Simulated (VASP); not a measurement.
The system is Si3Ge.

```xyz
8
Lattice="3.7923 2.3472 3.1807 -3.8791 2.2700 3.3417 -0.1103 -4.5203 3.1926" Properties=species:S:1:pos:R:3 pbc="T T T"
Si    1.7327   -1.2813    4.4532
Si   -0.1752   -2.1428    5.2678
Si    1.8636    1.1949    5.2691
Si   -1.8752    1.1558    5.3819
Si   -1.9446   -1.1373    4.5513
Si   -0.1376    2.3668    4.2831
Ge   -0.1167    0.0743    8.4373
Ge   -0.1355    0.1576    1.2160
```

```yaml
Program: VASP 6.6.1
Task: relaxation of cell and atoms
Functional: PBE
Potentials_or_basis: VASP PAW PBE potentials, release 64 (Si, Ge_d)
Cutoff: 600 eV
k_mesh: 3 × 3 × 3
Occupations: gaussian, width 0.1 eV
Spin: no spin polarisation
```

At the start: pressure 1.4 GPa; volume 21.19 Å³/atom.

Q: How do energy, volume and symmetry change on relaxing?

A: Over 14 steps the energy falls by 173.7 meV/atom; space group P1 (No. 1, to 0.1 Å) before, R-3m (No. 166, to 0.1 Å).

Step by step:
```tsv
step	energy change (eV)	largest force (eV/Å)	pressure (GPa)	volume (Å³)
1	0.0000	3.2847	1.44	169.54
2	-1.1154	1.4763	-2.03	174.14
3	-1.1156	1.4721	-2.04	174.19
4	-1.3394	0.5564	0.51	168.31
5	-1.3497	0.5714	-0.01	169.29
6	-1.3763	0.2165	0.10	169.05
7	-1.3780	0.1675	0.14	168.97
8	-1.3820	0.1105	-0.04	169.37
9	-1.3820	0.1069	-0.04	169.35
10	-1.3843	0.0863	-0.05	169.38
11	-1.3854	0.1489	-0.06	169.41
12	-1.3873	0.1043	0.01	169.27
13	-1.3891	0.0404	0.17	168.95
14	-1.3894	0.0246	-0.09	169.53
```

Final structure:
```yaml
crystal:
  lattice:
    - [3.91351, 2.26125, 3.19379]
    - [-3.91399, 2.26064, 3.19317]
    - [-0.00123, -4.52172, 3.19264]
  atoms:
    - { symbol: Si, position: [0.62241, 0.12778, 0.62195] }
    - { symbol: Si, position: [0.37833, 0.37777, 0.87172] }
    - { symbol: Si, position: [0.87172, 0.37805, 0.37790] }
    - { symbol: Si, position: [0.37761, 0.87210, 0.37786] }
    - { symbol: Si, position: [0.12817, 0.62191, 0.62222] }
    - { symbol: Si, position: [0.62181, 0.62240, 0.12817] }
    - { symbol: Ge, position: [0.87191, 0.87146, 0.87180] }
    - { symbol: Ge, position: [0.12804, 0.12853, 0.12837] }
```

Cost: the PBE cell relaxation behind this (8 atoms in its input) took 15 min of wall time on one MPI rank of Intel Xeon 6975P-C (Granite Rapids). Launch command: `mpirun -np 1 vasp_std > vasp.out`. The host was shared with other jobs.
